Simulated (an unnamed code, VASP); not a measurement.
Two plane-wave programs on CaAs2O5

```
Ca As O
1.0
     5.97087    0.00000    0.00000
    -2.98543    5.17092    0.00000
     0.00000    0.00000    3.59318
Ca As O
1 2 5
Cartesian
  0.0000 0.0000 0.0000
  0.0000 3.4473 1.7966
  2.9854 1.7236 1.7966
  0.0000 3.4473 0.0000
  4.1750 2.4105 1.7966
  1.7958 2.4105 1.7966
  2.9854 0.3500 1.7966
  2.9854 1.7236 0.0000
```

Alike in both runs: task relaxation of cell and atoms; functional PBE; k mesh 3 × 3 × 6; occupations gaussian, width 0.1 eV; no spin polarisation.

```csv
,VASP,unnamed code
version,VASP 6.6.1,unnamed code
potentials or method,"VASP PAW PBE potentials, release 64 (Ca_sv, As, O), cutoff 600 eV","scalar-relativistic, plane waves, PAW"
valence electrons in the cell,50,70
```

The unnamed code gave:

* gap on the k mesh at the Fermi level, each at its own relaxed structure (eV): none
* relaxed volume (Å³/atom): 16.27
* relaxed length of the cell vector where the two differ most in proportion (Å): 3.750

Q: Estimate VASP's values.

A: gap on the k mesh at the Fermi level, each at its own relaxed structure (eV): none; relaxed volume (Å³/atom): 16.37; relaxed length of the cell vector where the two differ most in proportion (Å): 3.759.

A gap of «none» marks a metal or a gap that the smearing closes. VASP's potentials hold 50 valence electrons a cell and the unnamed code's 70, so a difference there can come from the potentials and not from the codes.

The k mesh is coarse, so the values compare programs but aren't converged. Noted on VASP's run: the volume moved by over 15 %.

Time and hardware:

- unnamed code: 137 s of wall time on 1 thread of an Arm Neoverse V1, started by `dft run input.yaml --threads 1 --pin off --max-ram 2560MiB --backend cpu --events-out ev --progress --plain --runs-dir out`.

Each time is that of a single run on a host shared with other jobs, which can slow it. The unnamed code's time covers its whole relaxation, of 17 steps. The unnamed code was a development build. These times show the scale of the cost.
